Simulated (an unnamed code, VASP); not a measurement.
CaO in VASP and in the unnamed code

File POSCAR:

```
CaO
1.0
    0.0000000000      2.3016481090      2.4512514326
    2.3016481090      0.0000000000      2.4512514326
    2.3016481090      2.3016481090      0.0000000000
Ca O
1 1
Direct
    0.0000000000      0.0000000000      0.0000000000
    0.5000000000      0.5000000000      0.5000000000
```

File INCAR.step1:

```
SYSTEM = CaO
PREC = Accurate
ENCUT = 520
EDIFF = 1E-5
ISMEAR = 0
SIGMA = 0.01
LREAL = .FALSE.
LASPH = .TRUE.
NELM = 60
ALGO = Normal
ISIF = 2
LWAVE = .TRUE.
LCHARG = .FALSE.
GGA = PE
NBANDS = 15
```

File INCAR.step2:

```
SYSTEM = CaO
PREC = Accurate
ENCUT = 520
EDIFF = 1E-6
ISMEAR = 0
SIGMA = 0.01
LREAL = .FALSE.
LASPH = .TRUE.
NELM = 60
ALGO = Normal
ISIF = 2
LWAVE = .FALSE.
LCHARG = .FALSE.
GGA = PE
LHFCALC = .TRUE.
HFSCREEN = 0.2079
PRECFOCK = Normal
ISTART = 1
NBANDS = 15
```

File KPOINTS:

```
Automatic mesh
0
G
  6 6 6
  0 0 0
```

Input for the unnamed code:

```yaml
crystal:
  lattice:
    - [0.0, 2.301648109, 2.4512514326]
    - [2.301648109, 0.0, 2.4512514326]
    - [2.301648109, 2.301648109, 0.0]
  atoms:
    - { symbol: Ca, position: [0.0, 0.0, 0.0] }
    - { symbol: O, position: [0.5, 0.5, 0.5] }
kpoints:
  mp_grid: { grid: [6, 6, 6] }
  band_path:
    path:
      - [0.0, 0.0, 0.0]
      - [0.5, 0.0, 0.5]
      - [0.625, 0.25, 0.625]
      - [0.375, 0.375, 0.75]
      - [0.5, 0.5, 0.5]
      - [0.5, 0.25, 0.75]
      - [0.0, 0.5, 0.5]
    npoints: 1
hamiltonian:
  xc: hse06
scf:
  occupations: { method: fixed }
  n_extra_bands: 4
output:
  forces: true
  stress: true
  eigenvalues: true
```

Change from the starting cell: epitaxial_xy strain -4.0%.

Alike in both runs: task single point; functional HSE06; k mesh 6 × 6 × 6; no spin polarisation.

|  | VASP | unnamed code |
| --- | --- | --- |
| version | VASP 6.6.1 | unnamed code |
| potentials or method | VASP PAW PBE potentials, release 64 (Ca_sv, O) | plane waves, PAW |
| plane-wave cutoff (eV) | 520 | 420 |
| occupations | gaussian, width 0.01 eV | fixed |
| valence electrons in the cell | 16 | 16 |

The unnamed code gave:

| Property | Result |
| --- | --- |
| gap on the k mesh at the Fermi level (eV) | 5.20 |
| pressure (GPa) | 9.2 |
| traceless stress, the component that is largest in VASP (GPa) | -8.58 |

Q: Estimate VASP's values.

A: gap on the k mesh at the Fermi level (eV): 5.18; pressure (GPa): 10.2; traceless stress, the component that is largest in VASP (GPa): -8.99.

The unnamed code's warnings: stress exchange threshold loose, stress scf threshold loose.

Cost of the runs:

|  | VASP | unnamed code |
| --- | --- | --- |
| wall time | not given | 18 s |
| run on | 1 core | 2 threads |
| processor | Intel Xeon 8259CL | AMD EPYC 7R13 (Zen 3) |
| GPUs | none | 1 NVIDIA H100 GPU |
| launch command | `mpirun -np 1 vasp_std > vasp.out` | not recorded |

Each run was timed once on a host shared with other jobs, which can slow it. A run may also have computed things that aren't shown. The unnamed code was a development build. These times show the scale of the cost.
